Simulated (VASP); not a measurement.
# MgO (Fm-3m) in VASP: elastic constants with PBE

Aim: the elastic constants of MgO with PBE.

Program: VASP 6.6.1. These are calculated values, not measurements. Logs are shortened: lines on timing, memory, paths and dates and some standing lists are left out, and cuts for length are marked.

**1. The cell of the first run**

It takes space group Fm-3m (No. 225, cubic). Conventional cell: a = 4.254 Å, b = 4.254 Å, c = 4.254 Å, α = 90.00°, β = 90.00°, γ = 90.00°. Mg (site symmetry m-3m) has 6 O at 2.13 Å within 2.8 Å. Within 2.8 Å of O (site symmetry m-3m) lie 6 Mg at 2.13 Å.

**2. Elastic constants, PBE**

The input, INCAR:

```
PREC = Accurate ; ENCUT = 600
EDIFF = 1E-8 ; ISMEAR = 0
SIGMA = 0.01 ; LREAL = False
LASPH = True ; NELM = 120
ALGO = Normal ; ISIF = 3
LWAVE = False ; LCHARG = False
GGA = PE ; NBANDS = 11
IBRION = 6 ; NFREE = 2
POTIM = 0.015 ; NSW = 1
GGA_COMPAT = False
```

The input, KPOINTS:

```
regular mesh
0
Gamma
  10 10 10
```

The input, POSCAR:

```
MgO
1.0
    0.0000000000      2.1268517351      2.1268517351
    2.1268517351      0.0000000000      2.1268517351
    2.1268517351      2.1268517351      0.0000000000
Mg O
1 1
Direct
    0.0000000000      0.0000000000      0.0000000000
    0.5000000000      0.5000000000      0.5000000000
```

Potentials or basis: VASP PAW PBE potentials, release 64 (Mg, O).

Launch:

```
cat potpaw_PBE.64/Mg/POTCAR potpaw_PBE.64/O/POTCAR > POTCAR
mpirun -np 1 vasp_std > vasp.out
```

OUTCAR:

```text
PREC = Accurate
   ENCUT = 600
   EDIFF = 1E-8
   ISMEAR = 0
   LREAL = False
   LASPH = True
   NELM = 120
   ISIF = 3
   GGA = PE
   IBRION = 6
   NFREE = 2
   POTIM = 0.015
   NSW = 1

 ion  position               nearest neighbor table
   1  0.000  0.000  0.000-   2 2.13   2 2.13   2 2.13   2 2.13   2 2.13   2 2.13
   2  0.500  0.500  0.500-   1 2.13   1 2.13   1 2.13   1 2.13   1 2.13   1 2.13

  LATTYP: Found a face centered cubic cell.
 ALAT       =     4.2537034702

  Lattice vectors:

 A1 = (   0.0000000000,   2.1268517351,   2.1268517351)
 A2 = (   2.1268517351,   0.0000000000,   2.1268517351)
 A3 = (   2.1268517351,   2.1268517351,   0.0000000000)

Analysis of symmetry for initial positions (statically):
=====================================================================
 Subroutine PRICEL returns:
 Original cell was already a primitive cell.

 Routine SETGRP: Setting up the symmetry group for a
 face centered cubic supercell.

 Subroutine GETGRP returns: Found 48 space group operations
 (whereof 48 operations were pure point group operations)
 out of a pool of 48 trial point group operations.

The static configuration has the point symmetry O_h .

Analysis of symmetry for dynamics (positions and initial velocities):
=====================================================================
 Subroutine PRICEL returns:
 Original cell was already a primitive cell.

 Routine SETGRP: Setting up the symmetry group for a
 face centered cubic supercell.

 Subroutine GETGRP returns: Found 48 space group operations
 (whereof 48 operations were pure point group operations)
 out of a pool of 48 trial point group operations.

The dynamic configuration has the point symmetry O_h .

 Subroutine INISYM returns: Found 48 space group operations
 (whereof 48 operations are pure point group operations),
 and found     1 'primitive' translations

----------------------------------------------------------------------------------------

                                     Primitive cell

  volume of cell :      19.2416

  direct lattice vectors                    reciprocal lattice vectors
     0.000000000  2.126851735  2.126851735    -0.235089260  0.235089260  0.235089260
     2.126851735  0.000000000  2.126851735     0.235089260 -0.235089260  0.235089260
     2.126851735  2.126851735  0.000000000     0.235089260  0.235089260 -0.235089260

  length of vectors
     3.007822569  3.007822569  3.007822569     0.407186542  0.407186542  0.407186542

  position of ions in fractional coordinates (direct lattice)
     0.000000000  0.000000000  0.000000000
     0.500000000  0.500000000  0.500000000

  ion indices of the primitive-cell ions
   primitive index   ion index
                 1           1
                 2           2

----------------------------------------------------------------------------------------

 KPOINTS: regular mesh

Automatic generation of k-mesh.
 Grid dimensions read from file:
 generate k-points for:   10   10   10

 Generating k-lattice:

  Cartesian coordinates                     Fractional coordinates (reciprocal lattice)
    -0.023508926  0.023508926  0.023508926     0.100000000  0.000000000  0.000000000
     0.023508926 -0.023508926  0.023508926     0.000000000  0.100000000  0.000000000
     0.023508926  0.023508926 -0.023508926     0.000000000  0.000000000  0.100000000

  Length of vectors
     0.040718654  0.040718654  0.040718654

  Shift w.r.t. Gamma in fractional coordinates (k-lattice)
     0.000000000  0.000000000  0.000000000

 Subroutine IBZKPT returns following result:
 ===========================================

 Found     47 irreducible k-points:

 Following reciprocal coordinates:
            Coordinates               Weight
  0.000000  0.000000  0.000000      1.000000
  0.100000  0.000000  0.000000      8.000000
  0.200000  0.000000  0.000000      8.000000
  0.300000  0.000000  0.000000      8.000000
  0.400000  0.000000  0.000000      8.000000
  0.500000  0.000000  0.000000      4.000000
[... 16 lines left out ...]
  0.300000  0.300000  0.000000      6.000000
[... 41 lines left out ...]
  volume/ion in A,a.u.               =       9.62        64.92
  Fermi-wavevector in a.u.,A,eV,Ry     =   1.221868  2.308996 20.312972  1.492961
  Thomas-Fermi vector in A             =   2.357035
   LORBIT       =      0    0 simple, 1 ext, 2 COOP (PROOUT), +10 PAW based schemes
   GGA     = PE    functional components
   LHFCALC =     F    Hartree Fock is set to
   AEXX    =    0.0000 exact exchange contribution
   IVDW    =     0    specifies the selected vdW correction
   LEPSILON=     F    determine dielectric tensor
   LRPA    =     F    only Hartree local field effects (RPA)
 finite differences with symmetry
 non-spin polarized calculation
 Gauss-broadening in eV      SIGMA  =   0.01
  energy-cutoff  :      600.00
  volume of cell :       19.24
 maximum number of plane-waves:       656
   NGX = 13   NGY = 13   NGZ = 13

--------------------------------------- Ionic step        1  -------------------------------------------

 number of electron       8.0000004 magnetization

 Free energy of the ion-electron system (eV)
  ---------------------------------------------------
  ext. energy  EPLUGINS =         0.00000000
  ---------------------------------------------------
  free energy    TOTEN  =       -11.91483400 eV

  energy without entropy =      -11.91483400  energy(sigma->0) =      -11.91483400

------------------------ aborting loop because EDIFF is reached ----------------------------------------

  FORCE on cell =-STRESS in cart. coord.  units (eV):
  Direction    XX          YY          ZZ          XY          YZ          ZX
  --------------------------------------------------------------------------------------
  -------------------------------------------------------------------------------------
  Total       -0.1152717     -0.1152717     -0.1152717     -0.0000000      0.0000000      0.0000000
  in kB       -9.5982366     -9.5982366     -9.5982366     -0.0000000      0.0000000      0.0000000
  external PRESSURE =      -9.5982366 kB  Pullay stress =       0.0000000 kB
[... 89 lines left out ...]
  FREE ENERGIE OF THE ION-ELECTRON SYSTEM (eV)
  ---------------------------------------------------
  free  energy   TOTEN  =       -11.9127383614 eV

  energy  without entropy=      -11.9127383614  energy(sigma->0) =      -11.91273836

[... ionic steps 4 to 14 ...]

--------------------------------------- Ionic step       15  -------------------------------------------

 number of electron       8.0000004 magnetization

------------------------ aborting loop because EDIFF is reached ----------------------------------------
[... 67 lines left out ...]
--------------------------------------- Ionic step       17  -------------------------------------------

 number of electron       8.0000002 magnetization

 Free energy of the ion-electron system (eV)
  ---------------------------------------------------
  ext. energy  EPLUGINS =         0.00000000
  ---------------------------------------------------
  free energy    TOTEN  =       -11.91429277 eV

  energy without entropy =      -11.91429277  energy(sigma->0) =      -11.91429277

 E-fermi :   3.1228     XC(G=0): -10.9392

 val. band max:        2.9665195093   @ k =   0.0000   0.0000   0.0000
 cond. band min:       7.4124784617   @ k =   0.0000   0.0000   0.0000
 fundamental gap:      4.4459589524
 Fermi energy:         3.1228275658

 k-point     1 :       0.0000    0.0000    0.0000
  band No.  band energies     occupation
      1     -14.1473      2.00000
      2       2.9662      2.00000
      3       2.9665      2.00000
      4       2.9665      2.00000
      5       7.4125      0.00000
      6      18.6019      0.00000
      7      18.6024      0.00000
      8      18.6024      0.00000
      9      22.4396      0.00000
     10      24.1817      0.00000
     11      24.1822      0.00000
[... 309 lines left out ...]
 k-point    24 :       0.4000    0.3000    0.0000
  band No.  band energies     occupation
      1     -12.9763      2.00000
      2      -0.5126      2.00000
      3       1.7062      2.00000
      4       1.9177      2.00000
      5      12.2514      0.00000
      6      13.0530      0.00000
      7      16.2570      0.00000
      8      20.7606      0.00000
      9      20.9620      0.00000
     10      27.4962      0.00000
     11      29.3564      0.00000

 [... further k-points ...]

------------------------ aborting loop because EDIFF is reached ----------------------------------------

  FORCE on cell =-STRESS in cart. coord.  units (eV):
  Direction    XX          YY          ZZ          XY          YZ          ZX
  --------------------------------------------------------------------------------------
  -------------------------------------------------------------------------------------
  Total       -0.1068561     -0.1156174     -0.1156174     -0.0000000     -0.0000000      0.0000000
  in kB       -8.8975082     -9.6270225     -9.6270225     -0.0000000     -0.0000000      0.0000000
  external PRESSURE =      -9.3838510 kB  Pullay stress =       0.0000000 kB
[... 17 lines left out ...]
  FREE ENERGIE OF THE ION-ELECTRON SYSTEM (eV)
  ---------------------------------------------------
  free  energy   TOTEN  =       -11.9142927685 eV

  energy  without entropy=      -11.9142927685  energy(sigma->0) =      -11.91429277

 INTERNAL STRAIN TENSORS FROM STRAINED CELLS
 ============================================

 INTERNAL STRAIN TENSOR FOR ION    1 for displacements in x,y,z  (eV/Angst):
          X           Y           Z          XY          YZ          ZX
  --------------------------------------------------------------------------------
  x    -0.00000    -0.00000    -0.00000     0.00000    -0.00000    -0.00000
  y     0.00000     0.00000     0.00000     0.00000     0.00000    -0.00000
  z    -0.00000     0.00000    -0.00000     0.00000    -0.00000    -0.00000

 INTERNAL STRAIN TENSORS FROM DISPLACED ATOMS
 ============================================

 INTERNAL STRAIN TENSOR FOR ION    1 for displacements in x,y,z  (eV/Angst):
          X           Y           Z          XY          YZ          ZX
  --------------------------------------------------------------------------------
  x     0.00000     0.00000     0.00000     0.00000     0.00000     0.00000
  y     0.00000     0.00000     0.00000     0.00000     0.00000     0.00000
  z     0.00000     0.00000     0.00000     0.00000     0.00000     0.00000

 INTERNAL STRAIN TENSOR FOR ION    2 for displacements in x,y,z  (eV/Angst):
          X           Y           Z          XY          YZ          ZX
  --------------------------------------------------------------------------------
  x     0.00000     0.00000     0.00000     0.00000     0.00000     0.00000
  y     0.00000     0.00000     0.00000     0.00000     0.00000     0.00000
  z     0.00000     0.00000     0.00000     0.00000     0.00000     0.00000

 Eigenvectors and eigenvalues of the dynamical matrix
 ----------------------------------------------------

   1 f  =   11.023492 THz    69.262644 2PiTHz  367.704119 cm-1    45.589480 meV
             X         Y         Z           dx          dy          dz
      0.000000  0.000000  0.000000     0.000000    0.629986    0.000000
      2.126852  2.126852  2.126852     0.000000   -0.776606    0.000000
[... 21 lines left out ...]
   6 f/i=    0.001015 THz     0.006379 2PiTHz    0.033863 cm-1     0.004198 meV
             X         Y         Z           dx          dy          dz
      0.000000  0.000000  0.000000     0.000000    0.000000    0.776606
      2.126852  2.126852  2.126852     0.000000    0.000000    0.629986

--------------------------------------------------------------------------------------------------------

 ELASTIC MODULI CONTR FROM IONIC RELAXATION (kBar)
 Direction    XX          YY          ZZ          XY          YZ          ZX
 --------------------------------------------------------------------------------
 XX           0.0000      0.0000      0.0000      0.0000      0.0000      0.0000
 YY           0.0000      0.0000      0.0000      0.0000      0.0000      0.0000
 ZZ           0.0000      0.0000      0.0000      0.0000      0.0000      0.0000
 XY           0.0000      0.0000      0.0000      0.0000      0.0000      0.0000
 YZ           0.0000      0.0000      0.0000      0.0000      0.0000      0.0000
 ZX           0.0000      0.0000      0.0000      0.0000      0.0000      0.0000
 --------------------------------------------------------------------------------

 TOTAL ELASTIC MODULI (kBar)
 Direction    XX          YY          ZZ          XY          YZ          ZX
 --------------------------------------------------------------------------------
 XX        2675.0146    895.7853    895.7853     -0.0000     -0.0000     -0.0000
 YY         895.7853   2675.0146    895.7853     -0.0000      0.0000      0.0000
 ZZ         895.7853    895.7853   2675.0146     -0.0000     -0.0000      0.0000
 XY          -0.0000     -0.0000     -0.0000   1422.0137      0.0000      0.0000
 YZ          -0.0000      0.0000     -0.0000      0.0000   1422.0137     -0.0000
 ZX          -0.0000      0.0000      0.0000      0.0000     -0.0000   1422.0137
 --------------------------------------------------------------------------------
```

Wall time 5.7 min (1 thread of Intel Xeon 8481C, shared host); peak memory 0.26 GiB.

Results:

| Property | Result |
| --- | --- |
| Elastic constants C11, C12, C44 | 267, 89, 142 GPa |
| Voigt bulk modulus | 148 GPa |
| Highest phonon frequency at Γ, LO-TO splitting left out | 368 cm⁻¹ |

Phonon frequencies in cm⁻¹ (negative: imaginary):
| q point | frequencies |
| --- | --- |
| (0.000, 0.000, 0.000) | 0 0 0 368 368 368 |

Elastic tensor in Voigt notation (GPa, in the Cartesian axes of the cell as first typed):
```
267  89  89   0   0   0
 89 267  89   0   0   0
 89  89 267   0   0   0
  0   0   0 142   0   0
  0   0   0   0 142   0
  0   0   0   0   0 142
```

Clamped-ion elastic tensor (GPa):
```
267  89  89   0   0   0
 89 267  89   0   0   0
 89  89 267   0   0   0
  0   0   0 142   0   0
  0   0   0   0 142   0
  0   0   0   0   0 142
```

Pressure term: the cell is under a tension of 0.96 GPa (a pressure of −0.96 GPa), the mean of the first three numbers on the first "in kB" line of OUTCAR. With IBRION = 6, VASP's tables follow a convention in which the nine constants of the upper-left block (C11, C12, …, C33) lack the cell's pressure, while stability, moduli and sound speeds follow from the slopes of stress against strain, which include it. So 0.96 GPa was taken from those nine, and the others, such as C44, are unchanged. That makes C11 267 GPa in place of 268, and the Voigt bulk modulus 148 GPa in place of 149. The table in the OUTCAR excerpt is as VASP printed it.
